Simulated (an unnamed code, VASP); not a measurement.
# Two plane-wave programs on CrSeS

The input INCAR:

```
  PREC = Accurate
  ENCUT = 520
  EDIFF = 1E-7
  ISMEAR = 0
  SIGMA = 0.01
  LREAL = False
  LASPH = True
  NELM = 80
  ALGO = Normal
  ISIF = 2
  LWAVE = False
  LCHARG = False
  LDIPOL = True
  IDIPOL = 3
  DIPOL = 0.5 0.5 0.297
  GGA = PE
  NBANDS = 19
```

The input KPOINTS:

```
Automatic mesh
0
Gamma
  12 12 1
```

File POSCAR:

```
CrSeS
1.0
    3.1245488818      0.0000000000      0.0000000000
   -1.5622744409      2.7059387070      0.0000000000
    0.0000000000      0.0000000000     30.2576682784
Cr S Se
1 1 1
Direct
    0.3333333333      0.6666666667      0.2994059477
    0.6666666667      0.3333333333      0.3461663280
    0.6666666667      0.3333333333      0.2467635035
```

Input for the unnamed code:

```yaml
crystal:
  lattice:
    - [3.1245488818, 0.0, 0.0]
    - [-1.5622744409, 2.705938707, 0.0]
    - [0.0, 0.0, 30.2576682784]
  atoms:
    - { symbol: Cr, position: [0.3333333333, 0.6666666667, 0.2994059477] }
    - { symbol: S, position: [0.6666666667, 0.3333333333, 0.346166328] }
    - { symbol: Se, position: [0.6666666667, 0.3333333333, 0.2467635035] }
  periodic: [true, true, false]
kpoints:
  mp_grid: { grid: [12, 12, 1] }
  band_path:
    path: [[0.0, 0.0, 0.0], [0.5, 0.0, 0.0], [0.3333333333, 0.3333333333, 0.0]]
    npoints: 1
hamiltonian:
  xc: pbe
scf:
  occupations: { method: fixed }
  n_extra_bands: 4
output:
  forces: true
  stress: true
  eigenvalues: true
```

Alike in both runs: task single point; functional PBE; k mesh 12 × 12 × 1; no spin polarisation.

|  | VASP | unnamed code |
| --- | --- | --- |
| version | VASP 6.6.1 | unnamed code |
| potentials or method | VASP PAW PBE potentials, release 64 (Cr_pv, S, Se) | plane waves, PAW |
| plane-wave cutoff (eV) | 520 | 420 |
| occupations | gaussian, width 0.01 eV | fixed |
| valence electrons in the cell | 24 | 36 |

|  | VASP | unnamed code | unnamed code less VASP |
| --- | --- | --- | --- |
| gap on the k mesh at the Fermi level (eV) | 0.78 | 0.78 | -0.001 |
| rms of the force components (eV/Å) | 0.138 | 0.137 | -0.0019 |

Atom by atom the forces differ by 0.013 eV/Å (rms over components). VASP's potentials hold 24 valence electrons a cell and the unnamed code's 36, so a difference there can come from the potentials and not from the codes.

Time and hardware:

- unnamed code: 7.7 s of wall time on 2 threads of an Arm Neoverse V1, started by `dft run input.yaml --threads 2 --pin off --max-ram 2764MiB --backend cpu --events-out ev --progress --plain --runs-dir out`.

Each run was timed once on a host shared with other jobs, which can slow it. A run may also have computed things that aren't shown. The unnamed code was a development build.
